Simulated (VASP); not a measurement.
# SrW3 (P4/mmm) in VASP: single point with PBE

Aim: the single point of SrW3 with PBE.

All numbers are computed with VASP 6.6.1; they aren't measurements. Logs are shortened: lines on timing, memory, paths and dates and some standing lists are left out, and cuts for length are marked.

## Step 1: The cell of the first run

Symmetry: P4/mmm, No. 123, tetragonal system. Conventional cell: a = 4.340 Å, b = 4.340 Å, c = 4.391 Å, α = 90.00°, β = 90.00°, γ = 90.00°. Sr (site symmetry 4/mmm) has 12 W at 3.07 to 3.09 Å within 4.0 Å. W (site symmetry 4/mmm) has 4 Sr at 3.07 Å and 8 W at 3.09 Å within 4.0 Å. Within 4.0 Å of W (site symmetry mmm) lie 8 W at 3.07 to 3.09 Å and 4 Sr at 3.09 Å.

The cell was generated, and may not be a known phase.

## Step 2: Single point, PBE

Input file INCAR:

```
SYSTEM = SrW3
ALGO     = Normal         ! electronic algorithm
EDIFF    = 1E-6           ! SCF threshold, eV
ENCUT    = 520            ! plane-wave cutoff, eV
GGA      = PE             ! functional
ISIF     = 2              ! what is computed and relaxed
ISMEAR   = 0              ! smearing method
LASPH    = .TRUE.         ! aspherical terms in the spheres
LCHARG   = .FALSE.        ! write CHGCAR
LREAL    = .FALSE.        ! projectors in reciprocal space
LWAVE    = .FALSE.        ! write WAVECAR
NBANDS   = 34             ! bands
NELM     = 100            ! most SCF steps
PREC     = Accurate       ! precision mode
SIGMA    = 0.1            ! smearing width, eV
```

Input file KPOINTS:

```
k-points
0
G
  4 4 4
  0 0 0
```

Input file POSCAR:

```
SrW3
1.0
    4.3395481600      0.0000000000      0.0000000000
    0.0000000000      4.3395481600      0.0000000000
    0.0000000000      0.0000000000      4.3911158100
Sr W
1 3
Direct
    0.0000000000      0.0000000000      0.0000000000
    0.5000000000      0.5000000000      0.0000000000
    0.0000000000      0.5000000000      0.5000000000
    0.5000000000      0.0000000000      0.5000000000
```

Potentials or basis: VASP PAW PBE potentials, release 64 (Sr_sv, W_sv).

Run with:

```console
cat potpaw_PBE.64/Sr_sv/POTCAR potpaw_PBE.64/W_sv/POTCAR > POTCAR
mpirun -np 1 vasp_std > vasp.out
```

OUTCAR:

```text
SYSTEM = SrW3
   EDIFF = 1E-6
   ENCUT = 520
   GGA = PE
   ISIF = 2
   ISMEAR = 0
   LASPH = .TRUE.
   LREAL = .FALSE.
   NELM = 100
   PREC = Accurate

 ion  position               nearest neighbor table
   1  0.000  0.000  0.000-   2 3.07   2 3.07   2 3.07   2 3.07   4 3.09   3 3.09   3 3.09   3 3.09
                             4 3.09   4 3.09   4 3.09   3 3.09
   2  0.500  0.500  0.000-   1 3.07   1 3.07   1 3.07   1 3.07   4 3.09   3 3.09   4 3.09   4 3.09
                             4 3.09   3 3.09   3 3.09   3 3.09
   3  0.000  0.500  0.500-   4 3.07   4 3.07   4 3.07   4 3.07   2 3.09   1 3.09   2 3.09   1 3.09
                             2 3.09   1 3.09   2 3.09   1 3.09
   4  0.500  0.000  0.500-   3 3.07   3 3.07   3 3.07   3 3.07   2 3.09   2 3.09   2 3.09   2 3.09
                             1 3.09   1 3.09   1 3.09   1 3.09

  LATTYP: Found a simple tetragonal cell.
 ALAT       =     4.3395481600
 C/A-ratio  =     1.0118831842

  Lattice vectors:

 A1 = (   4.3395481600,   0.0000000000,   0.0000000000)
 A2 = (   0.0000000000,   4.3395481600,   0.0000000000)
 A3 = (   0.0000000000,   0.0000000000,   4.3911158100)

Analysis of symmetry for initial positions (statically):
=====================================================================
 Subroutine PRICEL returns:
 Original cell was already a primitive cell.

 Routine SETGRP: Setting up the symmetry group for a
 simple tetragonal supercell.

 Subroutine GETGRP returns: Found 16 space group operations
 (whereof 16 operations were pure point group operations)
 out of a pool of 16 trial point group operations.

The static configuration has the point symmetry D_4h.

Analysis of symmetry for dynamics (positions and initial velocities):
=====================================================================
 Subroutine PRICEL returns:
 Original cell was already a primitive cell.

 Routine SETGRP: Setting up the symmetry group for a
 simple tetragonal supercell.

 Subroutine GETGRP returns: Found 16 space group operations
 (whereof 16 operations were pure point group operations)
 out of a pool of 16 trial point group operations.

The dynamic configuration has the point symmetry D_4h.

 Subroutine INISYM returns: Found 16 space group operations
 (whereof 16 operations are pure point group operations),
 and found     1 'primitive' translations

----------------------------------------------------------------------------------------

                                     Primitive cell

  volume of cell :      82.6921

  direct lattice vectors                    reciprocal lattice vectors
     4.339548160  0.000000000  0.000000000     0.230438738  0.000000000  0.000000000
     0.000000000  4.339548160  0.000000000     0.000000000  0.230438738  0.000000000
     0.000000000  0.000000000  4.391115810     0.000000000  0.000000000  0.227732550

  length of vectors
     4.339548160  4.339548160  4.391115810     0.230438738  0.230438738  0.227732550

  position of ions in fractional coordinates (direct lattice)
     0.000000000  0.000000000  0.000000000
     0.500000000  0.500000000  0.000000000
     0.000000000  0.500000000  0.500000000
     0.500000000  0.000000000  0.500000000

  ion indices of the primitive-cell ions
   primitive index   ion index
                 1           1
                 2           2
                 3           3
                 4           4

----------------------------------------------------------------------------------------

 KPOINTS: k-points

Automatic generation of k-mesh.
 Grid dimensions read from file:
 generate k-points for:    4    4    4

 Generating k-lattice:

  Cartesian coordinates                     Fractional coordinates (reciprocal lattice)
     0.057609684  0.000000000  0.000000000     0.250000000  0.000000000  0.000000000
     0.000000000  0.057609684  0.000000000     0.000000000  0.250000000  0.000000000
     0.000000000  0.000000000  0.056933137     0.000000000  0.000000000  0.250000000

  Length of vectors
     0.057609684  0.057609684  0.056933137

  Shift w.r.t. Gamma in fractional coordinates (k-lattice)
     0.000000000  0.000000000  0.000000000

 Subroutine IBZKPT returns following result:
 ===========================================

 Found     18 irreducible k-points:

 Following reciprocal coordinates:
            Coordinates               Weight
  0.000000  0.000000  0.000000      1.000000
  0.250000  0.000000  0.000000      4.000000
  0.500000  0.000000  0.000000      2.000000
  0.250000  0.250000  0.000000      4.000000
  0.500000  0.250000  0.000000      4.000000
  0.500000  0.500000  0.000000      1.000000
[... 10 lines left out ...]
  0.500000  0.250000  0.500000      4.000000
  0.500000  0.500000  0.500000      1.000000
   k-points           NKPTS =     18   k-points in BZ     NKDIM =     18   number of bands    NBANDS=     34
   number of dos      NEDOS =    301   number of ions     NIONS =      4
   total plane-waves  NPLWV =  36864
   dimension x,y,z NGX =    32 NGY =   32 NGZ =   36
   dimension x,y,z NGXF=    64 NGYF=   64 NGZF=   72
   ions per type =               1   3
   NGX,Y,Z   is equivalent  to a cutoff of  12.26, 12.26, 13.63 a.u.
   NGXF,Y,Z  is equivalent  to a cutoff of  24.52, 24.52, 27.26 a.u.
 SYSTEM =  SrW3
   PREC   = accura    normal or accurate (medium, high low for compatibility)
   ISTART =      0    job   : 0-new  1-cont  2-samecut
   ICHARG =      2    charge: 1-file 2-atom 10-const
   ISPIN  =      1    spin polarized calculation?
   LNONCOLLINEAR =      F non collinear calculations
   LSORBIT =      F    spin-orbit coupling
   LASPH  =      T    aspherical Exc in radial PAW
   ENCUT  =  520.0 eV  38.22 Ry    6.18 a.u.   8.07  8.07  8.16*2*pi/ulx,y,z
   NELM   =    100;   NELMIN=  2; NELMDL= -5     # of ELM steps
   EDIFF  = 0.1E-05   stopping-criterion for ELM
   LREAL  =      F    real-space projection
   EDIFFG = 0.1E-04   stopping-criterion for IOM
   NSW    =      0    number of steps for IOM
   IBRION =     -1    ionic relax: 0-MD 1-quasi-New 2-CG
   NFREE  =      0    steps in history (QN), initial steepest desc. (CG)
   ISIF   =      2    stress and relaxation
   ISYM   =      2    0-nonsym 1-usesym 2-fastsym
   POTIM  = 0.5000    time-step for ionic-motion
   TEBEG  =    0.0;   TEEND  =   0.0 temperature during run
   PSTRESS=    0.0 pullay stress
   NELECT =      52.0000    total number of electrons
   NUPDOWN=      -1.0000    fix difference up-down
   EMIN   =  10.00;   EMAX   =-10.00  energy-range for DOS
   EFERMI =   0.00;   METHOD = LEGACY
   ISMEAR =     0;   SIGMA  =   0.10  broadening in eV -4-tet -1-fermi 0-gaus
   EFERMI_NEDOS =   21; number of points for ismear=-14 and -15
   IALGO  =     38    algorithm
   IMIX   =      4    mixing-type and parameters
     AMIX     =   0.40;   BMIX     =  1.00
     AMIX_MAG =   1.60;   BMIX_MAG =  1.00
  volume/ion in A,a.u.               =      20.67       139.51
  Fermi-wavevector in a.u.,A,eV,Ry     =   1.402560  2.650453 26.765017  1.967173
  Thomas-Fermi vector in A             =   2.525309
   LORBIT       =      0    0 simple, 1 ext, 2 COOP (PROOUT), +10 PAW based schemes
   GGA     = PE    functional components
   LHFCALC =     F    Hartree Fock is set to
   AEXX    =    0.0000 exact exchange contribution
   IVDW    =     0    specifies the selected vdW correction
   LEPSILON=     F    determine dielectric tensor
   LRPA    =     F    only Hartree local field effects (RPA)
 non-spin polarized calculation
 Gauss-broadening in eV      SIGMA  =   0.10
  energy-cutoff  :      520.00
  volume of cell :       82.69
 maximum number of plane-waves:      2272
   NGX = 17   NGY = 17   NGZ = 17

 number of electron      52.0000007 magnetization

 Free energy of the ion-electron system (eV)
  ---------------------------------------------------
  ext. energy  EPLUGINS =         0.00000000
  ---------------------------------------------------
  free energy    TOTEN  =       -33.52652532 eV

  energy without entropy =      -33.49926842  energy(sigma->0) =      -33.51289687

 E-fermi :   7.2542     XC(G=0): -11.8765

 val. band max:        7.2457811009   @ k =   0.5000   0.0000   0.2500
 cond. band min:       7.2622892929   @ k =   0.5000   0.5000   0.5000
 fundamental gap:      0.0165081920
 Fermi energy:         7.2541945421

 k-point     1 :       0.0000    0.0000    0.0000
  band No.  band energies     occupation
      1     -66.9175      2.00000
      2     -66.8830      2.00000
      3     -66.8777      2.00000
      4     -31.2166      2.00000
      5     -31.2166      2.00000
      6     -31.2134      2.00000
[... 26 lines left out ...]
     33      11.1105      0.00000
     34      11.1140      0.00000

 k-point     2 :       0.2500    0.0000    0.0000
  band No.  band energies     occupation
      1     -66.9126      2.00000
      2     -66.8872      2.00000
      3     -66.8783      2.00000
      4     -31.1873      2.00000
      5     -31.1854      2.00000
      6     -31.1736      2.00000
[... 26 lines left out ...]
     33      11.1135      0.00000
     34      11.8057      0.00000

 k-point     3 :       0.5000    0.0000    0.0000
  band No.  band energies     occupation
      1     -66.9038      2.00000
      2     -66.8957      2.00000
      3     -66.8785      2.00000
      4     -31.1466      2.00000
      5     -31.1460      2.00000
      6     -31.0949      2.00000
[... 26 lines left out ...]
     33      11.0828      0.00000
     34      11.1129      0.00000
[... 482 lines left out ...]
 k-point    17 :       0.5000    0.2500    0.5000
  band No.  band energies     occupation
      1     -66.8957      2.00000
      2     -66.8957      2.00000
      3     -66.8866      2.00000
      4     -31.2314      2.00000
      5     -31.2125      2.00000
      6     -31.1660      2.00000
[... 26 lines left out ...]
     33       9.8160      0.00000
     34      11.5246      0.00000

 k-point    18 :       0.5000    0.5000    0.5000
  band No.  band energies     occupation
      1     -66.8958      2.00000
      2     -66.8958      2.00000
      3     -66.8866      2.00000
      4     -31.2883      2.00000
      5     -31.2128      2.00000
      6     -31.2086      2.00000
[... 26 lines left out ...]
     33      10.6022      0.00000
     34      10.6241      0.00000

------------------------ aborting loop because EDIFF is reached ----------------------------------------

  FORCE on cell =-STRESS in cart. coord.  units (eV):
  Direction    XX          YY          ZZ          XY          YZ          ZX
  --------------------------------------------------------------------------------------
  -------------------------------------------------------------------------------------
  Total       -3.5381034     -3.5381034     -3.4497033      0.0000000      0.0000000      0.0000000
  in kB      -68.5515361    -68.5515361    -66.8387642      0.0000000      0.0000000      0.0000000
  external PRESSURE =     -67.9806122 kB  Pullay stress =       0.0000000 kB

 VOLUME and BASIS-vectors are now :
 -----------------------------------------------------------------------------
  energy-cutoff  :      520.00
  volume of cell :       82.69
      direct lattice vectors                 reciprocal lattice vectors
     4.339548160  0.000000000  0.000000000     0.230438738  0.000000000  0.000000000
     0.000000000  4.339548160  0.000000000     0.000000000  0.230438738  0.000000000
     0.000000000  0.000000000  4.391115810     0.000000000  0.000000000  0.227732550

 POSITION                                       TOTAL-FORCE (eV/Angst)
 -----------------------------------------------------------------------------------
      0.00000      0.00000      0.00000         0.000000      0.000000      0.000000
      2.16977      2.16977      0.00000         0.000000      0.000000      0.000000
      0.00000      2.16977      2.19556         0.000000      0.000000      0.000000
      2.16977      0.00000      2.19556         0.000000      0.000000      0.000000
 -----------------------------------------------------------------------------------
    total drift:                                0.000000     -0.000000     -0.000000

  FREE ENERGIE OF THE ION-ELECTRON SYSTEM (eV)
  ---------------------------------------------------
  free  energy   TOTEN  =       -33.5265253199 eV

  energy  without entropy=      -33.4992684221  energy(sigma->0) =      -33.51289687
```

Wall time 46 s (1 thread of Intel Xeon Platinum 8488C (Sapphire Rapids), shared host); peak memory 0.2 GiB.

What came out:

* Free energy: -33.5265 eV
* Pressure: -6.8 GPa
* Band gap on the k mesh: zero (bands 26 and 27 overlap by 1.16 eV)

Caveat: the k points lie up to 0.36 Å⁻¹ apart, too coarse for converged energies and pressures of a metal; spin-orbit coupling is left out, which moves the levels of the heavy elements.
